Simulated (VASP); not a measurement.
# Cu (Cmcm) in VASP: further runs

Cu is run at these levels: PBEsol; tasks: single point.

All numbers are computed with VASP 6.6.1; they aren't measurements. Logs are shortened: lines on timing, memory, paths and dates and some standing lists are left out, and cuts for length are marked.

**1. The cell of the first run**

The structure is orthorhombic, space group Cmcm (No. 63). Conventional cell: a = 2.339 Å, b = 7.635 Å, c = 2.674 Å, α = 90.00°, β = 90.00°, γ = 90.00°. Cu (site symmetry m2m) has 10 Cu at 2.34 to 2.67 Å within 3.1 Å.

**2. Single point, PBEsol (strain -0.040 along x and y, +0.080 along z)**

Contents of INCAR:

```
PREC = Accurate ; ENCUT = 520
EDIFF = 1E-6 ; ISMEAR = 0
SIGMA = 0.15 ; LREAL = False
LASPH = True ; NELM = 60
ALGO = Fast ; ISIF = 2
LWAVE = False ; LCHARG = False
GGA = PS ; NBANDS = 18
```

Contents of KPOINTS:

```
regular mesh
0
Gamma
  20 20 20
```

Contents of POSCAR:

```
Cu
1.0
    1.1697251424     -3.8173228900      0.0000000000
    1.1697251424      3.8173228900      0.0000000000
    0.0000000000      0.0000000000      2.6735351654
Cu
2
Direct
    0.1338666500      0.8661333500      0.2500000000
    0.8661333500      0.1338666500      0.7500000000
```

Potentials or basis: VASP PAW PBE potentials, release 64 (Cu).

On the command line:

```sh
> cat potpaw_PBE.64/Cu/POTCAR > POTCAR
> mpirun -np 1 vasp_std > vasp.out
```

OUTCAR:

```text
PREC = Accurate
   ENCUT = 520
   EDIFF = 1E-6
   ISMEAR = 0
   LREAL = False
   LASPH = True
   NELM = 60
   ISIF = 2
   GGA = PS

 ion  position               nearest neighbor table
   1  0.134  0.866  0.250-   2 2.44   2 2.44   2 2.51   2 2.51   2 2.51   2 2.51
   2  0.866  0.134  0.750-   1 2.44   1 2.44   1 2.51   1 2.51   1 2.51   1 2.51

  LATTYP: Found a base centered orthorhombic cell.
 ALAT       =     2.3394502848
 B/A-ratio  =     3.2634357864
 C/A-ratio  =     1.1428048644

  Lattice vectors:

 A1 = (   1.1697251424,  -3.8173228900,   0.0000000000)
 A2 = (   1.1697251424,   3.8173228900,   0.0000000000)
 A3 = (   0.0000000000,   0.0000000000,   2.6735351654)

Analysis of symmetry for initial positions (statically):
=====================================================================
 Subroutine PRICEL returns:
 Original cell was already a primitive cell.

 Routine SETGRP: Setting up the symmetry group for a
 base centered orthorhombic supercell.

 Subroutine GETGRP returns: Found  8 space group operations
 (whereof  4 operations were pure point group operations)
 out of a pool of  8 trial point group operations.

The static configuration has the point symmetry C_2h.
 The point group associated with its full space group is D_2h.

Analysis of symmetry for dynamics (positions and initial velocities):
=====================================================================
 Subroutine PRICEL returns:
 Original cell was already a primitive cell.

 Routine SETGRP: Setting up the symmetry group for a
 base centered orthorhombic supercell.

 Subroutine GETGRP returns: Found  8 space group operations
 (whereof  4 operations were pure point group operations)
 out of a pool of  8 trial point group operations.

The dynamic configuration has the point symmetry C_2h.
 The point group associated with its full space group is D_2h.

 Subroutine INISYM returns: Found  8 space group operations
 (whereof  4 operations are pure point group operations),
 and found     1 'primitive' translations

----------------------------------------------------------------------------------------

                                     Primitive cell

  volume of cell :      23.8758

  direct lattice vectors                    reciprocal lattice vectors
     1.169725142 -3.817322890  0.000000000     0.427450845 -0.130981846  0.000000000
     1.169725142  3.817322890  0.000000000     0.427450845  0.130981846  0.000000000
     0.000000000  0.000000000  2.673535165     0.000000000  0.000000000  0.374036599

  length of vectors
     3.992519374  3.992519374  2.673535165     0.447068751  0.447068751  0.374036599

  position of ions in fractional coordinates (direct lattice)
     0.133866650  0.866133350  0.250000000
     0.866133350  0.133866650  0.750000000

  ion indices of the primitive-cell ions
   primitive index   ion index
                 1           1
                 2           2

----------------------------------------------------------------------------------------

 KPOINTS: regular mesh

Automatic generation of k-mesh.
 Grid dimensions read from file:
 generate k-points for:   20   20   20

 Generating k-lattice:

  Cartesian coordinates                     Fractional coordinates (reciprocal lattice)
     0.021372542 -0.006549092  0.000000000     0.050000000  0.000000000  0.000000000
     0.021372542  0.006549092  0.000000000     0.000000000  0.050000000  0.000000000
     0.000000000  0.000000000  0.018701830     0.000000000  0.000000000  0.050000000

  Length of vectors
     0.022353438  0.022353438  0.018701830

  Shift w.r.t. Gamma in fractional coordinates (k-lattice)
     0.000000000  0.000000000  0.000000000

 Subroutine IBZKPT returns following result:
 ===========================================

 Found   1221 irreducible k-points:

 Following reciprocal coordinates:
            Coordinates               Weight
  0.000000  0.000000  0.000000      1.000000
  0.050000  0.000000  0.000000      4.000000
  0.100000  0.000000  0.000000      4.000000
  0.150000  0.000000  0.000000      4.000000
  0.200000  0.000000  0.000000      4.000000
  0.250000  0.000000  0.000000      4.000000
[... 16 lines left out ...]
 -0.400000  0.050000  0.000000      4.000000
 -0.350000  0.050000  0.000000      4.000000
 [... further k-points ...]
   k-points           NKPTS =   1221   k-points in BZ     NKDIM =   1221   number of bands    NBANDS=     18
   number of dos      NEDOS =    301   number of ions     NIONS =      2
   total plane-waves  NPLWV =  18000
   dimension x,y,z NGX =    30 NGY =   30 NGZ =   20
   dimension x,y,z NGXF=    60 NGYF=   60 NGZF=   40
   ions per type =               2
   NGX,Y,Z   is equivalent  to a cutoff of  12.49, 12.49, 12.44 a.u.
   NGXF,Y,Z  is equivalent  to a cutoff of  24.98, 24.98, 24.87 a.u.
 SYSTEM =  unknown system
   PREC   = accura    normal or accurate (medium, high low for compatibility)
   ISTART =      0    job   : 0-new  1-cont  2-samecut
   ICHARG =      2    charge: 1-file 2-atom 10-const
   ISPIN  =      1    spin polarized calculation?
   LNONCOLLINEAR =      F non collinear calculations
   LSORBIT =      F    spin-orbit coupling
   LASPH  =      T    aspherical Exc in radial PAW
   ENCUT  =  520.0 eV  38.22 Ry    6.18 a.u.   7.42  7.42  4.97*2*pi/ulx,y,z
   NELM   =     60;   NELMIN=  2; NELMDL= -5     # of ELM steps
   EDIFF  = 0.1E-05   stopping-criterion for ELM
   LREAL  =      F    real-space projection
   EDIFFG = 0.1E-04   stopping-criterion for IOM
   NSW    =      0    number of steps for IOM
   IBRION =     -1    ionic relax: 0-MD 1-quasi-New 2-CG
   NFREE  =      0    steps in history (QN), initial steepest desc. (CG)
   ISIF   =      2    stress and relaxation
   ISYM   =      2    0-nonsym 1-usesym 2-fastsym
   POTIM  = 0.5000    time-step for ionic-motion
   TEBEG  =    0.0;   TEEND  =   0.0 temperature during run
   PSTRESS=    0.0 pullay stress
   NELECT =      22.0000    total number of electrons
   NUPDOWN=      -1.0000    fix difference up-down
   EMIN   =  10.00;   EMAX   =-10.00  energy-range for DOS
   EFERMI =   0.00;   METHOD = LEGACY
   ISMEAR =     0;   SIGMA  =   0.15  broadening in eV -4-tet -1-fermi 0-gaus
   EFERMI_NEDOS =   21; number of points for ismear=-14 and -15
   IALGO  =     68    algorithm
   IMIX   =      4    mixing-type and parameters
     AMIX     =   0.40;   BMIX     =  1.00
     AMIX_MAG =   1.60;   BMIX_MAG =  1.00
  volume/ion in A,a.u.               =      11.94        80.56
  Fermi-wavevector in a.u.,A,eV,Ry     =   1.593050  3.010429 34.528996  2.537810
  Thomas-Fermi vector in A             =   2.691341
   LORBIT       =      0    0 simple, 1 ext, 2 COOP (PROOUT), +10 PAW based schemes
   GGA     = PS    functional components
   LHFCALC =     F    Hartree Fock is set to
   AEXX    =    0.0000 exact exchange contribution
   IVDW    =     0    specifies the selected vdW correction
   LEPSILON=     F    determine dielectric tensor
   LRPA    =     F    only Hartree local field effects (RPA)
 non-spin polarized calculation
 RMM-DIIS sequential band-by-band and
 Gauss-broadening in eV      SIGMA  =   0.15
  energy-cutoff  :      520.00
  volume of cell :       23.88
 maximum number of plane-waves:       664
 NGX is ok and might be reduce to    30

 number of electron      22.0000002 magnetization

 Free energy of the ion-electron system (eV)
  ---------------------------------------------------
  ext. energy  EPLUGINS =         0.00000000
  ---------------------------------------------------
  free energy    TOTEN  =        -8.19843483 eV

  energy without entropy =       -8.19138103  energy(sigma->0) =       -8.19490793

 E-fermi :   7.2287     XC(G=0): -12.8072

 val. band max:        7.2261627951   @ k =  -0.4000   0.1500   0.4500
 cond. band min:       7.2290699585   @ k =  -0.3500   0.1500   0.0000
 fundamental gap:      0.0029071634
 Fermi energy:         7.2287177215

 k-point     1 :       0.0000    0.0000    0.0000
  band No.  band energies     occupation
      1      -2.0341      2.00000
      2       2.3656      2.00000
      3       2.9174      2.00000
      4       3.4296      2.00000
      5       3.8019      2.00000
      6       4.9309      2.00000
[... 10 lines left out ...]
     17      28.2698      0.00000
     18      28.9121      0.00000

 k-point     2 :       0.0500    0.0000    0.0000
  band No.  band energies     occupation
      1      -1.9543      2.00000
      2       2.4003      2.00000
      3       2.9520      2.00000
      4       3.4631      2.00000
      5       3.8136      2.00000
      6       4.9165      2.00000
[... 10 lines left out ...]
     17      27.3447      0.00000
     18      28.3946      0.00000

 k-point     3 :       0.1000    0.0000    0.0000
  band No.  band energies     occupation
      1      -1.7170      2.00000
      2       2.4971      2.00000
      3       3.0544      2.00000
      4       3.5623      2.00000
      5       3.8472      2.00000
      6       4.7872      2.00000
[... 10 lines left out ...]
     17      25.5636      0.00000
     18      28.5762      0.00000

 k-point     4 :       0.1500    0.0000    0.0000
  band No.  band energies     occupation
      1      -1.3283      2.00000
      2       2.6369      2.00000
      3       3.2162      2.00000
      4       3.7192      2.00000
      5       3.8984      2.00000
      6       4.4650      2.00000
[... 375 lines left out ...]
      4       4.1294      2.00000
      5       4.2156      2.00000
      6       4.2495      2.00000
[... 10 lines left out ...]
     17      25.9593      0.00000
     18      26.7099      0.00000

 k-point    23 :      -0.4000    0.0500    0.0000
  band No.  band energies     occupation
      1       1.4266      2.00000
      2       2.8298      2.00000
      3       3.6861      2.00000
      4       3.9746      2.00000
      5       4.1279      2.00000
      6       4.3473      2.00000
[... 10 lines left out ...]
     17      25.8692      0.00000
     18      28.3100      0.00000

 k-point    24 :      -0.3500    0.0500    0.0000
  band No.  band energies     occupation
      1       0.7144      2.00000
      2       2.9108      2.00000
      3       3.6379      2.00000
      4       3.7600      2.00000
      5       4.1073      2.00000
      6       4.5161      2.00000
[... 10 lines left out ...]
     17      25.4842      0.00000
     18      29.3814      0.00000

 [... further k-points ...]

------------------------ aborting loop because EDIFF is reached ----------------------------------------

  FORCE on cell =-STRESS in cart. coord.  units (eV):
  Direction    XX          YY          ZZ          XY          YZ          ZX
  --------------------------------------------------------------------------------------
  -------------------------------------------------------------------------------------
  Total        2.0196576      0.2074462     -1.3707895      0.0000000     -0.0000000      0.0000000
  in kB      135.5282126     13.9205845    -91.9862134      0.0000000     -0.0000000      0.0000000
  external PRESSURE =      19.1541945 kB  Pullay stress =       0.0000000 kB

 VOLUME and BASIS-vectors are now :
 -----------------------------------------------------------------------------
  energy-cutoff  :      520.00
  volume of cell :       23.88
      direct lattice vectors                 reciprocal lattice vectors
     1.169725142 -3.817322890  0.000000000     0.427450845 -0.130981846  0.000000000
     1.169725142  3.817322890  0.000000000     0.427450845  0.130981846  0.000000000
     0.000000000  0.000000000  2.673535165     0.000000000  0.000000000  0.374036599

 POSITION                                       TOTAL-FORCE (eV/Angst)
 -----------------------------------------------------------------------------------
      1.16973      2.79530      0.66838         0.000000      0.033598     -0.000000
      1.16973     -2.79530      2.00515         0.000000     -0.033598      0.000000
 -----------------------------------------------------------------------------------
    total drift:                                0.000000      0.000000      0.000000

  FREE ENERGIE OF THE ION-ELECTRON SYSTEM (eV)
  ---------------------------------------------------
  free  energy   TOTEN  =        -8.1984348346 eV

  energy  without entropy=       -8.1913810324  energy(sigma->0) =       -8.19490793
```

It took 23 min on 1 thread of Intel Xeon 8259CL, shared host; peak memory 0.48 GiB.

Results:

```yaml
Free_energy: -8.1984 eV
Pressure: 1.9 GPa
Largest_force: 0.034 eV/Å
Band_gap_on_the_k_mesh: zero (bands 11 and 12 overlap by 5.47 eV)
```

Forces on the atoms (eV/Å):
```
Cu   0.000  0.034  0.000
Cu   0.000 -0.034  0.000
```

Levels at points of the mesh, in eV from the Fermi level:
| k point | band 7 | band 8 | band 9 | band 10 | band 11 | band 12 | band 13 | band 14 | band 15 | band 16 |
| --- | --- | --- | --- | --- | --- | --- | --- | --- | --- | --- |
| (0.00, 0.00, 0.00) | -2.13 | -1.88 | -1.83 | -1.66 | -1.36 | 0.62 | 5.76 | 11.12 | 16.84 | 20.83 |
| (0.50, 0.00, 0.00) | -2.62 | -2.42 | -2.26 | -1.63 | -0.10 | 1.94 | 3.46 | 7.97 | 14.65 | 17.29 |
| (0.50, 0.50, 0.00) | -2.50 | -2.50 | -2.49 | -1.95 | -1.54 | -1.44 | 14.40 | 15.29 | 15.38 | 16.85 |
| (0.00, 0.00, 0.50) | -2.48 | -2.48 | -1.52 | -1.52 | -0.68 | -0.68 | 8.00 | 8.00 | 9.48 | 9.48 |
| (0.50, 0.00, 0.50) | -1.81 | -1.81 | -1.29 | -1.29 | 3.48 | 3.48 | 7.34 | 7.34 | 9.62 | 9.62 |
| (0.50, 0.50, 0.50) | -1.84 | -1.84 | -1.75 | -1.75 | -1.47 | -1.47 | 2.91 | 2.91 | 18.83 | 18.83 |

Caveat: the cell differs from its parent crystal (strain -0.040 along x and y, +0.080 along z); the stress differs along the axes, from -9 to 14 GPa; the PAW data sets were made with another functional, which shifts forces and pressure a little.

**3. Single point, PBEsol (strain +0.040 along x and y, -0.080 along z)**

Contents of INCAR:

```
SYSTEM = Cu
PREC = Accurate ; ENCUT = 520
EDIFF = 1E-6 ; ISMEAR = 0
SIGMA = 0.15 ; LREAL = .FALSE.
LASPH = .TRUE. ; NELM = 100
ALGO = Fast ; ISIF = 2
LWAVE = .FALSE. ; LCHARG = .FALSE.
GGA = PS ; NBANDS = 18
```

Contents of KPOINTS:

```
Automatic mesh
0
G
  20 20 20
  0 0 0
```

Contents of POSCAR:

```
Cu
1.0
    1.2672022376     -4.1354331308      0.0000000000
    1.2672022376      4.1354331308      0.0000000000
    0.0000000000      0.0000000000      2.2774558816
Cu
2
Direct
    0.1338666500      0.8661333500      0.2500000000
    0.8661333500      0.1338666500      0.7500000000
```

Potentials or basis: VASP PAW PBE potentials, release 64 (Cu).

On the command line:

```sh
> cat potpaw_PBE.64/Cu/POTCAR > POTCAR
> mpirun -np 1 vasp_std > vasp.out
```

It took 25 min on 1 thread of Intel Xeon 8259CL, shared host; peak memory 0.48 GiB.

It converged, with:

- Free energy: -8.1207 eV
- Pressure: 4.0 GPa
- Largest force: 0.044 eV/Å
- Band gap on the k mesh: zero (bands 11 and 12 overlap by 5.92 eV)

Forces on the atoms (eV/Å):
```
Cu   0.000 -0.044  0.000
Cu   0.000  0.044  0.000
```

Stress tensor (GPa, compression positive):
```
-10.25   0.00   0.00
  0.00  -3.81   0.00
  0.00   0.00  26.13
```

Levels at points of the mesh, in eV from the Fermi level:
```csv
k point,band 9,band 10,band 11,band 12,band 13,band 14
"(0.00, 0.00, 0.00)",-1.71,-1.60,-1.43,-0.71,3.94,16.14
"(0.50, 0.00, 0.00)",-1.89,-1.58,-0.82,0.68,1.65,5.86
"(0.50, 0.50, 0.00)",-2.01,-1.77,-1.61,-1.54,11.98,13.53
"(0.00, 0.00, 0.50)",-1.87,-1.87,0.80,0.80,8.65,8.65
"(0.50, 0.00, 0.50)",-1.15,-1.15,4.10,4.10,7.91,7.91
"(0.50, 0.50, 0.50)",-1.44,-1.44,-0.28,-0.28,4.83,4.83
```

Caveat: the cell differs from its parent crystal (strain +0.040 along x and y, -0.080 along z); the stress differs along the axes, from -10 to 26 GPa; the PAW data sets were made with another functional, which shifts forces and pressure a little.

**4. Single point, PBEsol (strain +0.040 along x and y, -0.040 along z)**

Contents of INCAR:

```
ALGO = Fast
EDIFF = 1E-6
ENCUT = 520
GGA = PS
ISIF = 2
ISMEAR = 0
LASPH = T
LCHARG = F
LREAL = F
LWAVE = F
NBANDS = 18
NELM = 100
PREC = Accurate
SIGMA = 0.15
```

Contents of KPOINTS:

```
k-points
0
Gamma
  20 20 20
```

Changes to POSCAR since step 3:

```diff
@@ -4,3 +4,3 @@
     1.2672022376      4.1354331308      0.0000000000
-    0.0000000000      0.0000000000      2.2774558816
+    0.0000000000      0.0000000000      2.3764757026
 Cu
```

On the command line:

```sh
> cat potpaw_PBE.64/Cu/POTCAR > POTCAR
> mpirun -np 1 vasp_std > vasp.out
```

Wall time 24 min (1 thread of Intel Xeon 8259CL, shared host); peak memory 0.49 GiB.

The run converged. Its results:

| Quantity | Value |
| --- | --- |
| Free energy | -8.2220 eV |
| Pressure | -4.1 GPa |
| Largest force | 0.071 eV/Å |
| Band gap on the k mesh | zero (bands 11 and 12 overlap by 5.67 eV) |

Forces on the atoms (eV/Å):
```
Cu   0.000 -0.071  0.000
Cu   0.000  0.071  0.000
```

Stress tensor (GPa, compression positive):
```
-11.31   0.00   0.00
  0.00  -7.87   0.00
  0.00   0.00   6.80
```

Levels at points of the mesh, in eV from the Fermi level:
| k point | band 8 | band 9 | band 10 | band 11 | band 12 | band 13 | band 14 | band 15 |
| --- | --- | --- | --- | --- | --- | --- | --- | --- |
| (0.00, 0.00, 0.00) | -2.02 | -1.71 | -1.59 | -1.41 | -0.39 | 4.03 | 16.46 | 17.16 |
| (0.50, 0.00, 0.00) | -2.31 | -1.91 | -1.57 | -0.67 | 0.82 | 1.93 | 5.97 | 11.50 |
| (0.50, 0.50, 0.00) | -2.04 | -2.03 | -1.77 | -1.53 | -1.52 | 12.22 | 13.87 | 13.88 |
| (0.00, 0.00, 0.50) | -2.78 | -1.76 | -1.76 | 0.48 | 0.48 | 8.24 | 8.24 | 9.30 |
| (0.50, 0.00, 0.50) | -1.78 | -1.18 | -1.18 | 3.88 | 3.88 | 7.53 | 7.53 | 9.59 |
| (0.50, 0.50, 0.50) | -1.97 | -1.42 | -1.42 | -0.44 | -0.44 | 4.20 | 4.20 | 17.06 |

Caveat: the cell differs from its parent crystal (strain +0.040 along x and y, -0.040 along z); the stress differs along the axes, from -11 to 7 GPa; the PAW data sets were made with another functional, which shifts forces and pressure a little.

**5. Summary**

| cell | gap on the mesh (eV) | pressure (GPa) | largest force (eV/Å) |
| --- | --- | --- | --- |
| a = 3.993, b = 3.993, c = 2.674 Å, angles 90.0, 90.0, 145.9°, 2 atoms | none | 1.9 | 0.03 |
| a = 4.325, b = 4.325, c = 2.277 Å, angles 90.0, 90.0, 145.9°, 2 atoms | none | 4.0 | 0.04 |
| a = 4.325, b = 4.325, c = 2.376 Å, angles 90.0, 90.0, 145.9°, 2 atoms | none | -4.1 | 0.07 |

Alike in all rows: task single point; level PBEsol; potentials or basis VASP PAW PBE potentials, release 64 (Cu); no spin polarisation; k mesh 20 × 20 × 20; cutoff (eV) 520; smearing gaussian 0.15 eV.

Caveats: the PAW data sets were made with another functional, which shifts forces and pressure a little; the stress differs along the axes, from -9 to 14 GPa (at least some runs); the stress differs along the axes, from -10 to 26 GPa (at least some runs); the stress differs along the axes, from -11 to 7 GPa (at least some runs).

Absolute energies hang on the potentials; compare differences alone.
